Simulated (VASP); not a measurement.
# ZrB15N16 (a cell with a defect) in VASP: further runs, part 2 of 2

VASP 6.6.1.

## 3. Single point, PBEsol

The input, INCAR:

```
ALGO = Normal
EDIFF = 1E-6
ENCUT = 520
GGA = PS
GGA_COMPAT = F
ISIF = 2
ISMEAR = -1
LASPH = T
LCHARG = T
LELF = T
LREAL = Auto
LVHAR = T
LWAVE = F
NBANDS = 90
NELECT = 136.0
NELM = 120
PREC = Accurate
SIGMA = 0.05
```

The input, KPOINTS:

```
k-points
0
Gamma
  2 2 1
```

The input, POSCAR:

```
ZrB15N16
1.0
    7.2115910000      0.0000000000      0.0000000000
    0.0000000000      7.2115910000      0.0000000000
    0.0000000000      0.0000000000      3.6057950000
B Zr N
15 1 16
Direct
    0.9982040000      0.9940030000      0.0145130000
    0.0032690000      0.5036230000      0.0061730000
    0.5109800000      0.9992680000      0.0015810000
    0.2526090000      0.2531330000      0.9774900000
    0.2543320000      0.7541780000      0.9802790000
    0.7524080000      0.2528000000      0.9946460000
    0.7430580000      0.7602680000      0.0077230000
    0.2384110000      0.0049530000      0.4971720000
    0.2496590000      0.5003550000      0.5185140000
    0.7477420000      0.0049450000      0.5390490000
    0.7550790000      0.4991940000      0.5177520000
    0.9869320000      0.2435360000      0.5068970000
    0.9991510000      0.7522360000      0.4994190000
    0.4992260000      0.2505990000      0.5017300000
    0.5006170000      0.7527720000      0.5130050000
    0.4974300000      0.5054680000      0.0120650000
    0.1303650000      0.1278010000      0.2619600000
    0.1268210000      0.6281180000      0.2734170000
    0.6244720000      0.1246740000      0.2360830000
    0.6267590000      0.6189030000      0.2449320000
    0.3648360000      0.3704940000      0.2446020000
    0.3663930000      0.8729480000      0.2300460000
    0.8826700000      0.3735890000      0.2544350000
    0.8648230000      0.8744700000      0.2595050000
    0.3690090000      0.1201890000      0.7576610000
    0.3789490000      0.6388480000      0.7486760000
    0.8781490000      0.1285690000      0.7256460000
    0.8725990000      0.6274570000      0.7481500000
    0.1268810000      0.3778150000      0.7614610000
    0.1356060000      0.8694230000      0.7571760000
    0.6153920000      0.3787220000      0.7626080000
    0.6194060000      0.8735260000      0.7368170000
```

Potentials or basis: VASP PAW PBE potentials, release 64 (B, Zr_sv, N).

The run is started by

```sh
$ cat potpaw_PBE.64/B/POTCAR potpaw_PBE.64/Zr_sv/POTCAR potpaw_PBE.64/N/POTCAR > POTCAR
$ mpirun -np 1 vasp_std > vasp.out
```

OUTCAR:

```text
EDIFF = 1E-6
   ENCUT = 520
   GGA = PS
   ISIF = 2
   ISMEAR = -1
   LASPH = T
   LREAL = Auto
   NELECT = 136.0
   NELM = 120
   PREC = Accurate

 ion  position               nearest neighbor table
   1  0.998  0.994  0.015-  24 1.56  17 1.62  30 1.63  27 1.67
   2  0.003  0.504  0.006-  29 1.55  23 1.56  18 1.59  28 1.60
   3  0.511  0.999  0.002-  19 1.48  32 1.53  25 1.61  22 1.61
   4  0.253  0.253  0.977-  29 1.50  25 1.50  21 1.52  17 1.63  16 2.54
   5  0.254  0.754  0.980-  30 1.44  26 1.48  22 1.48  18 1.67  16 2.51
   6  0.752  0.253  0.995-  19 1.57  31 1.58  23 1.59  27 1.60  16 2.59
   7  0.743  0.760  0.008-  24 1.51  32 1.55  20 1.57  28 1.63  16 2.55
   8  0.238  0.005  0.497-  17 1.45  30 1.54  25 1.57  22 1.64
   9  0.250  0.500  0.519-  29 1.53  18 1.55  21 1.59  26 1.60  16 2.52  16 2.56
  10  0.748  0.005  0.539-  27 1.46  32 1.50  24 1.62  19 1.65
  11  0.755  0.499  0.518-  28 1.50  31 1.60  23 1.60  20 1.60  16 2.58  16 2.60
  12  0.987  0.244  0.507-  27 1.39  23 1.51  17 1.60  29 1.67
  13  0.999  0.752  0.499-  18 1.52  28 1.56  24 1.57  30 1.60
  14  0.499  0.251  0.502-  31 1.56  21 1.60  19 1.60  25 1.62  16 2.55  16 2.60
  15  0.501  0.753  0.513-  32 1.46  26 1.47  20 1.64  22 1.65  16 2.53  16 2.54
  16  0.497  0.505  0.012-  20 1.50  31 1.54  26 1.60  21 1.60   5 2.51   9 2.52  15 2.53  15 2.54
                             4 2.54  14 2.55   7 2.55   9 2.56  11 2.58   6 2.59  14 2.60  11 2.60
  17  0.130  0.128  0.262-   8 1.45  12 1.60   1 1.62   4 1.63
  18  0.127  0.628  0.273-  13 1.52   9 1.55   2 1.59   5 1.67
  19  0.624  0.125  0.236-   3 1.48   6 1.57  14 1.60  10 1.65
  20  0.627  0.619  0.245-  16 1.50   7 1.57  11 1.60  15 1.64
  21  0.365  0.370  0.245-   4 1.52   9 1.59  14 1.60  16 1.60
  22  0.366  0.873  0.230-   5 1.48   3 1.61   8 1.64  15 1.65
[... 8 lines left out ...]
  31  0.615  0.379  0.763-  16 1.54  14 1.56   6 1.58  11 1.60
  32  0.619  0.874  0.737-  15 1.46  10 1.50   3 1.53   7 1.55

  LATTYP: Found a simple tetragonal cell.
 ALAT       =     7.2115910000
 C/A-ratio  =     0.4999999307

  Lattice vectors:

 A1 = (   7.2115910000,   0.0000000000,   0.0000000000)
 A2 = (   0.0000000000,   7.2115910000,   0.0000000000)
[... 192 lines left out ...]
   GGA     = PS    functional components
   LHFCALC =     F    Hartree Fock is set to
   AEXX    =    0.0000 exact exchange contribution
   IVDW    =     0    specifies the selected vdW correction
   LEPSILON=     F    determine dielectric tensor
   LRPA    =     F    only Hartree local field effects (RPA)
 non-spin polarized calculation
  energy-cutoff  :      520.00
  volume of cell :      187.53
 maximum number of plane-waves:      5068
 NGX is ok and might be reduce to    54

 number of electron     135.9999997 magnetization

 Free energy of the ion-electron system (eV)
  ---------------------------------------------------
  ext. energy  EPLUGINS =         0.00000000
  ---------------------------------------------------
  free energy    TOTEN  =      -276.04199837 eV

  energy without entropy =     -276.04199837  energy(sigma->0) =     -276.04199837

 E-fermi :   9.5911     XC(G=0): -13.2457

 val. band max:        8.3072951992   @ k =   0.5000   0.0000   0.0000
 cond. band min:      12.3122325480   @ k =   0.0000   0.0000   0.0000
 fundamental gap:      4.0049373489
 Fermi energy:         9.5911475471

 k-point     1 :       0.0000    0.0000    0.0000
  band No.  band energies     occupation
      1     -38.1737      2.00000
      2     -19.5183      2.00000
      3     -18.8826      2.00000
      4     -18.3074      2.00000
      5     -11.8297      2.00000
      6     -10.0848      2.00000
[... 321 lines left out ...]
     79      15.4724      0.00000
     80      15.7427      0.00000
 [bands above 80 left out]

------------------------ aborting loop because EDIFF is reached ----------------------------------------

  FORCE on cell =-STRESS in cart. coord.  units (eV):
  Direction    XX          YY          ZZ          XY          YZ          ZX
  --------------------------------------------------------------------------------------
  -------------------------------------------------------------------------------------
  Total       42.7436833     46.4833249     93.8043924      5.8633027      3.8430873      4.7483976
  in kB      365.1903704    397.1408488    801.4391411     50.0944589     32.8342896     40.5690135
  external PRESSURE =     521.2567867 kB  Pullay stress =       0.0000000 kB

 VOLUME and BASIS-vectors are now :
 -----------------------------------------------------------------------------
  energy-cutoff  :      520.00
  volume of cell :      187.53
      direct lattice vectors                 reciprocal lattice vectors
     7.211591000  0.000000000  0.000000000     0.138665656  0.000000000  0.000000000
     0.000000000  7.211591000  0.000000000     0.000000000  0.138665656  0.000000000
     0.000000000  0.000000000  3.605795000     0.000000000  0.000000000  0.277331351

 POSITION                                       TOTAL-FORCE (eV/Angst)
 -----------------------------------------------------------------------------------
      7.19864      7.16834      0.05233         1.246888      0.869685     -0.391854
      0.02357      3.63192      0.02226         0.200941      0.108171      0.840902
      3.68498      7.20631      0.00570        -4.137371     -0.200265     -0.162082
      1.82171      1.82549      3.52463        -1.919753     -2.000933      2.897697
      1.83414      5.43882      3.53469        -1.296322      0.090039      2.686572
      5.42606      1.82309      3.58649         0.596489     -0.953675      0.874894
[... 24 lines left out ...]
      4.43796      2.73119      2.74981        19.484173    -19.858441    -18.473399
      4.46690      6.29951      2.65681         1.531619      1.331967      2.566922
 -----------------------------------------------------------------------------------
    total drift:                               -0.000137      0.002551     -0.000381

  FREE ENERGIE OF THE ION-ELECTRON SYSTEM (eV)
  ---------------------------------------------------
  free  energy   TOTEN  =      -276.0419983689 eV

  energy  without entropy=     -276.0419983689  energy(sigma->0) =     -276.04199837
```

It took 99 s on 1 thread of Intel Xeon 8481C, shared host; peak memory 0.3 GiB.

Results:

| Property | Result |
| --- | --- |
| Free energy | -276.0420 eV |
| Largest force | 37.152 eV/Å |

Forces in eV/Å, atoms in the order of the input:
```
B     1.247   0.870  -0.392
B     0.201   0.108   0.841
B    -4.137  -0.200  -0.162
B    -1.920  -2.001   2.898
B    -1.296   0.090   2.687
B     0.596  -0.954   0.875
B     1.755  -1.328  -0.475
B     2.677  -1.562   0.486
B    -1.693   0.259  -1.888
B    -0.191  -0.963  -4.973
B     0.666  -0.007  -1.497
B     5.058   2.495  -2.725
B     0.352  -0.225   0.619
B    -1.208  -2.023  -0.538
B    -1.480   1.467  -2.968
Zr  -11.570  -1.620   0.890
N    -3.248  -0.224  -1.842
N    -0.039  -0.754  -2.774
N     0.876   1.161   2.147
N    23.018  21.180  20.046
N   -13.599 -14.198  13.521
N     3.501   0.839   2.367
N    -2.569   0.581  -0.417
N     1.407   1.011  -0.275
N     2.311   1.262  -1.692
N   -14.278  12.911 -14.286
N    -2.228  -1.975   5.624
N     0.090   0.042   1.638
N    -0.610   0.335  -0.511
N    -4.706   1.947  -1.318
N    19.484 -19.858 -18.473
N     1.532   1.332   2.567
```

Levels at points of the mesh, in eV from the Fermi level:
```tsv
k point	band 65	band 66	band 67	band 68	band 69	band 70	band 71	band 72
(0.00, 0.00, 0.00)	-2.06	-1.54	-1.44	-1.32	2.72	3.10	3.47	3.83
(0.50, 0.00, 0.00)	-2.24	-1.46	-1.44	-1.28	3.42	3.74	3.82	4.20
(0.00, 0.50, 0.00)	-2.22	-1.54	-1.44	-1.31	3.30	3.66	3.95	4.04
(0.50, 0.50, 0.00)	-1.83	-1.78	-1.62	-1.53	3.53	3.91	4.22	4.55
```

Caveat: the k points lie up to 1.74 Å⁻¹ apart, too coarse for converged energies, forces and pressures; the cell carries a net charge on a neutralising background, which shifts energy and pressure; the cell is charged against a uniform background, so pressure and absolute levels hang on convention; atoms lie so close that the PAW spheres overlap strongly, which falsifies energies and pressures; the PAW data sets were made with another functional, which shifts forces and pressure a little.
